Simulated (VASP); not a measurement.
# HoAuF4 (P-6m2) in VASP: single point with PBE

Aim: the single point of HoAuF4 with PBE.

Everything below comes from runs of VASP 6.6.1. Logs are shortened: lines on timing, memory, paths and dates and some standing lists are left out, and cuts for length are marked.

## 1. The cell of the first run

It takes space group P-6m2 (No. 187, hexagonal). Conventional cell: a = 6.467 Å, b = 6.467 Å, c = 3.165 Å, α = 90.00°, β = 90.00°, γ = 120.00°. Ho (site symmetry -6m2) has 6 F at 2.17 Å within 2.9 Å. Within 4.2 Å of Au (site symmetry -6m2) lie 2 Au at 3.16 Å and 15 F at 3.62 to 3.73 Å and 3 Ho at 3.73 Å. Within 3.8 Å of F (site symmetry -6m2) lie 8 F at 2.75 to 3.16 Å and 3 Ho at 3.73 Å and 3 Au at 3.73 Å. Within 2.9 Å of F (site symmetry mm2) lie 2 Ho at 2.17 Å and 4 F at 2.58 to 2.75 Å.

The cell was built from a structure type or drawn by symmetry, and may not be a known phase.

## 2. Single point, PBE

Contents of INCAR:

```
SYSTEM = HoAuF4
PREC = Accurate
ENCUT = 600
EDIFF = 1E-6
ISMEAR = 0
SIGMA = 0.15
LREAL = .False.
LASPH = .True.
NELM = 200
ALGO = Normal
ISIF = 2
LWAVE = .False.
LCHARG = .True.
GGA = PE
LELF = .True.
LVHAR = .True.
NBANDS = 33
GGA_COMPAT = .False.
LMAXMIX = 6
```

Contents of KPOINTS:

```
Automatic mesh
0
Gamma
  3 3 3
  0 0 0
```

Contents of POSCAR:

```
HoAuF4
1.0
    6.4672180315      0.0000000036      0.0000000000
   -3.2336090188      5.6007751053      0.0000000000
    0.0000000000      0.0000000000      3.1647598422
Ho Au F
1 1 4
Direct
    0.0000000000      0.0000000000      0.0000000000
    0.6666666667      0.3333333333      0.0000000000
    0.3333333333      0.6666666667      0.0000000000
    0.7343462353      0.8671731177      0.5000000000
    0.1328268823      0.8671731177      0.5000000000
    0.1328268823      0.2656537647      0.5000000000
```

Potentials or basis: VASP PAW PBE potentials, release 64 (Ho_3, Au, F), 4f in core.

The run is started by

```
$ cat potpaw_PBE.64/Ho_3/POTCAR potpaw_PBE.64/Au/POTCAR potpaw_PBE.64/F/POTCAR > POTCAR
$ mpirun -np 1 vasp_std > vasp.out
```

OUTCAR:

```text
SYSTEM = HoAuF4
   PREC = Accurate
   ENCUT = 600
   EDIFF = 1E-6
   ISMEAR = 0
   LREAL = .False.
   LASPH = .True.
   NELM = 200
   ISIF = 2
   GGA = PE

 ion  position               nearest neighbor table
   1  0.000  0.000  0.000-   5 2.17   5 2.17   6 2.17   6 2.17   4 2.17   4 2.17
   2  0.667  0.333  0.000-
   3  0.333  0.667  0.000-
   4  0.734  0.867  0.500-   1 2.17   1 2.17
   5  0.133  0.867  0.500-   1 2.17   1 2.17
   6  0.133  0.266  0.500-   1 2.17   1 2.17

  LATTYP: Found a hexagonal cell.
 ALAT       =     6.4672180315
 C/A-ratio  =     0.4893541283

  Lattice vectors:

 A1 = (   6.4672180315,   0.0000000036,   0.0000000000)
 A2 = (  -3.2336090188,   5.6007751053,   0.0000000000)
 A3 = (   0.0000000000,   0.0000000000,   3.1647598422)

Analysis of symmetry for initial positions (statically):
=====================================================================
 Subroutine PRICEL returns:
 Original cell was already a primitive cell.

 Routine SETGRP: Setting up the symmetry group for a
 hexagonal supercell.

 Subroutine GETGRP returns: Found 12 space group operations
 (whereof 12 operations were pure point group operations)
 out of a pool of 24 trial point group operations.

The static configuration has the point symmetry D_3h.

Analysis of symmetry for dynamics (positions and initial velocities):
=====================================================================
 Subroutine PRICEL returns:
 Original cell was already a primitive cell.

 Routine SETGRP: Setting up the symmetry group for a
 hexagonal supercell.

 Subroutine GETGRP returns: Found 12 space group operations
 (whereof 12 operations were pure point group operations)
 out of a pool of 24 trial point group operations.

The dynamic configuration has the point symmetry D_3h.

 Subroutine INISYM returns: Found 12 space group operations
 (whereof 12 operations are pure point group operations),
 and found     1 'primitive' translations

----------------------------------------------------------------------------------------

                                     Primitive cell

  volume of cell :     114.6321

  direct lattice vectors                    reciprocal lattice vectors
     6.467218031  0.000000004  0.000000000     0.154625991  0.089273358  0.000000000
    -3.233609019  5.600775105  0.000000000    -0.000000000  0.178546716  0.000000000
     0.000000000  0.000000000  3.164759842     0.000000000  0.000000000  0.315979742

  length of vectors
     6.467218031  6.467218031  3.164759842     0.178546716  0.178546716  0.315979742

  position of ions in fractional coordinates (direct lattice)
     0.000000000  0.000000000  0.000000000
     0.666666667  0.333333333  0.000000000
     0.333333333  0.666666667  0.000000000
     0.734346235  0.867173118  0.500000000
     0.132826882  0.867173118  0.500000000
     0.132826882  0.265653765  0.500000000

  ion indices of the primitive-cell ions
   primitive index   ion index
                 1           1
                 2           2
                 3           3
                 4           4
                 5           5
                 6           6

----------------------------------------------------------------------------------------

 KPOINTS: Automatic mesh

Automatic generation of k-mesh.
 Grid dimensions read from file:
 generate k-points for:    3    3    3

 Generating k-lattice:

  Cartesian coordinates                     Fractional coordinates (reciprocal lattice)
     0.051541997  0.029757786  0.000000000     0.333333333  0.000000000  0.000000000
    -0.000000000  0.059515572  0.000000000     0.000000000  0.333333333  0.000000000
     0.000000000  0.000000000  0.105326581     0.000000000  0.000000000  0.333333333

  Length of vectors
     0.059515572  0.059515572  0.105326581

  Shift w.r.t. Gamma in fractional coordinates (k-lattice)
     0.000000000  0.000000000  0.000000000

 Subroutine IBZKPT returns following result:
 ===========================================

 Found      6 irreducible k-points:

 Following reciprocal coordinates:
            Coordinates               Weight
  0.000000  0.000000  0.000000      1.000000
  0.333333  0.000000  0.000000      6.000000
  0.333333  0.333333  0.000000      2.000000
  0.000000  0.000000  0.333333      2.000000
  0.333333  0.000000  0.333333     12.000000
  0.333333  0.333333  0.333333      4.000000
   k-points           NKPTS =      6   k-points in BZ     NKDIM =      6   number of bands    NBANDS=     33
   number of dos      NEDOS =    301   number of ions     NIONS =      6
   total plane-waves  NPLWV =  81648
   dimension x,y,z NGX =    54 NGY =   54 NGZ =   28
   dimension x,y,z NGXF=   108 NGYF=  108 NGZF=   56
   ions per type =               1   1   4
   NGX,Y,Z   is equivalent  to a cutoff of  13.88, 13.88, 14.71 a.u.
   NGXF,Y,Z  is equivalent  to a cutoff of  27.76, 27.76, 29.42 a.u.
 SYSTEM =  HoAuF4
   PREC   = accura    normal or accurate (medium, high low for compatibility)
   ISTART =      0    job   : 0-new  1-cont  2-samecut
   ICHARG =      2    charge: 1-file 2-atom 10-const
   ISPIN  =      1    spin polarized calculation?
   LNONCOLLINEAR =      F non collinear calculations
   LSORBIT =      F    spin-orbit coupling
   LASPH  =      T    aspherical Exc in radial PAW
   ENCUT  =  600.0 eV  44.10 Ry    6.64 a.u.  12.92 12.92  6.32*2*pi/ulx,y,z
   NELM   =    200;   NELMIN=  2; NELMDL= -5     # of ELM steps
   EDIFF  = 0.1E-05   stopping-criterion for ELM
   LREAL  =      F    real-space projection
   EDIFFG = 0.1E-04   stopping-criterion for IOM
   NSW    =      0    number of steps for IOM
   IBRION =     -1    ionic relax: 0-MD 1-quasi-New 2-CG
   NFREE  =      0    steps in history (QN), initial steepest desc. (CG)
   ISIF   =      2    stress and relaxation
   ISYM   =      2    0-nonsym 1-usesym 2-fastsym
   POTIM  = 0.5000    time-step for ionic-motion
   TEBEG  =    0.0;   TEEND  =   0.0 temperature during run
   PSTRESS=    0.0 pullay stress
   NELECT =      48.0000    total number of electrons
   NUPDOWN=      -1.0000    fix difference up-down
   EMIN   =  10.00;   EMAX   =-10.00  energy-range for DOS
   EFERMI =   0.00;   METHOD = LEGACY
   ISMEAR =     0;   SIGMA  =   0.15  broadening in eV -4-tet -1-fermi 0-gaus
   EFERMI_NEDOS =   21; number of points for ismear=-14 and -15
   IALGO  =     38    algorithm
   IMIX   =      4    mixing-type and parameters
     AMIX     =   0.40;   BMIX     =  1.00
     AMIX_MAG =   1.60;   BMIX_MAG =  1.00
  volume/ion in A,a.u.               =      19.11       128.93
  Fermi-wavevector in a.u.,A,eV,Ry     =   1.224766  2.314472 20.409442  1.500052
  Thomas-Fermi vector in A             =   2.359829
   LORBIT       =      0    0 simple, 1 ext, 2 COOP (PROOUT), +10 PAW based schemes
   GGA     = PE    functional components
   LHFCALC =     F    Hartree Fock is set to
   AEXX    =    0.0000 exact exchange contribution
   IVDW    =     0    specifies the selected vdW correction
   LEPSILON=     F    determine dielectric tensor
   LRPA    =     F    only Hartree local field effects (RPA)
 non-spin polarized calculation
 Gauss-broadening in eV      SIGMA  =   0.15
  energy-cutoff  :      600.00
  volume of cell :      114.63
 maximum number of plane-waves:      3861
 NGX is ok and might be reduce to    54
   NGX = 25   NGY = 25   NGZ = 13

 number of electron      47.9999996 magnetization

 Free energy of the ion-electron system (eV)
  ---------------------------------------------------
  ext. energy  EPLUGINS =         0.00000000
  ---------------------------------------------------
  free energy    TOTEN  =       -27.27691606 eV

  energy without entropy =      -27.20044839  energy(sigma->0) =      -27.23868222

 E-fermi :  -1.3819     XC(G=0):  -8.6905

 val. band max:       -1.4714549309   @ k =   0.3333   0.0000   0.0000
 cond. band min:      -1.3764989789   @ k =   0.3333   0.3333   0.0000
 fundamental gap:      0.0949559520
 Fermi energy:        -1.3818868504

 k-point     1 :       0.0000    0.0000    0.0000
  band No.  band energies     occupation
      1     -24.2658      2.00000
      2     -24.2658      2.00000
      3     -22.8785      2.00000
      4     -22.3640      2.00000
      5     -20.8113      2.00000
      6     -20.8113      2.00000
[... 25 lines left out ...]
     32       8.7343      0.00000
     33       8.7344      0.00000

 k-point     2 :       0.3333    0.0000    0.0000
  band No.  band energies     occupation
      1     -24.2693      2.00000
      2     -24.2659      2.00000
      3     -22.8684      2.00000
      4     -22.3640      2.00000
      5     -20.8404      2.00000
      6     -20.8111      2.00000
[... 25 lines left out ...]
     32       8.7379      0.00000
     33       8.7487      0.00000

 k-point     3 :       0.3333    0.3333    0.0000
  band No.  band energies     occupation
      1     -24.2707      2.00000
      2     -24.2663      2.00000
      3     -22.8633      2.00000
      4     -22.3640      2.00000
      5     -20.8541      2.00000
      6     -20.8109      2.00000
[... 25 lines left out ...]
     32       8.7393      0.00000
     33       9.4213      0.00000

 k-point     4 :       0.0000    0.0000    0.3333
  band No.  band energies     occupation
      1     -24.9998      2.00000
      2     -23.4946      2.00000
      3     -23.4946      2.00000
      4     -21.7606      2.00000
      5     -21.7606      2.00000
      6     -20.4666      2.00000
[... 25 lines left out ...]
     32       8.3253      0.00000
     33       8.3253      0.00000

 k-point     5 :       0.3333    0.0000    0.3333
  band No.  band energies     occupation
      1     -24.9986      2.00000
      2     -23.4970      2.00000
      3     -23.4947      2.00000
      4     -21.7640      2.00000
      5     -21.7606      2.00000
      6     -20.4312      2.00000
[... 25 lines left out ...]
     32       8.4267      0.00000
     33       8.4615      0.00000

 k-point     6 :       0.3333    0.3333    0.3333
  band No.  band energies     occupation
      1     -24.9980      2.00000
      2     -23.4980      2.00000
      3     -23.4949      2.00000
      4     -21.7657      2.00000
      5     -21.7606      2.00000
      6     -20.4030      2.00000
[... 25 lines left out ...]
     32       8.2853      0.00000
     33       8.5474      0.00000

------------------------ aborting loop because EDIFF is reached ----------------------------------------

  FORCE on cell =-STRESS in cart. coord.  units (eV):
  Direction    XX          YY          ZZ          XY          YZ          ZX
  --------------------------------------------------------------------------------------
  -------------------------------------------------------------------------------------
  Total        0.7892390      0.7892390      0.8114015      0.0000000     -0.0000000      0.0000000
  in kB       11.0309455     11.0309455     11.3407040      0.0000000     -0.0000000      0.0000000
  external PRESSURE =      11.1341984 kB  Pullay stress =       0.0000000 kB

 VOLUME and BASIS-vectors are now :
 -----------------------------------------------------------------------------
  energy-cutoff  :      600.00
  volume of cell :      114.63
      direct lattice vectors                 reciprocal lattice vectors
     6.467218031  0.000000004  0.000000000     0.154625991  0.089273358  0.000000000
    -3.233609019  5.600775105  0.000000000    -0.000000000  0.178546716  0.000000000
     0.000000000  0.000000000  3.164759842     0.000000000  0.000000000  0.315979742

 POSITION                                       TOTAL-FORCE (eV/Angst)
 -----------------------------------------------------------------------------------
      0.00000      0.00000      0.00000        -0.000000      0.000000      0.000000
      3.23361      1.86693      0.00000        -0.000000      0.000000      0.000000
     -0.00000      3.73385      0.00000        -0.000000      0.000000      0.000000
      1.94508      4.85684      1.58238        -0.181413     -0.104739     -0.000000
     -1.94508      4.85684      1.58238         0.181413     -0.104739     -0.000000
     -0.00000      1.48787      1.58238        -0.000000      0.209478      0.000000
 -----------------------------------------------------------------------------------
    total drift:                                0.000005     -0.000003     -0.000000

  FREE ENERGIE OF THE ION-ELECTRON SYSTEM (eV)
  ---------------------------------------------------
  free  energy   TOTEN  =       -27.2769160600 eV

  energy  without entropy=      -27.2004483893  energy(sigma->0) =      -27.23868222
```

Wall time 81 s (1 thread of Intel Xeon Platinum 8259CL at 2.50GHz (Skylake/Cascade Lake), shared host); peak memory 0.28 GiB.

Results:

| Quantity | Value |
| --- | --- |
| Free energy | -27.2769 eV |
| Pressure | 1.1 GPa |
| Largest force | 0.209 eV/Å |

Forces in eV/Å, atoms in the order of the input:
```
Ho   0.000  0.000  0.000
Au   0.000  0.000  0.000
F    0.000  0.000  0.000
F   -0.181 -0.105  0.000
F    0.181 -0.105  0.000
F    0.000  0.209  0.000
```

Caveat: the k points lie up to 0.66 Å⁻¹ apart; spin-orbit coupling is left out, which moves the levels of the heavy elements; the 4f electrons are frozen in the core, so they carry no moment and show no levels; the run has no spin polarisation.
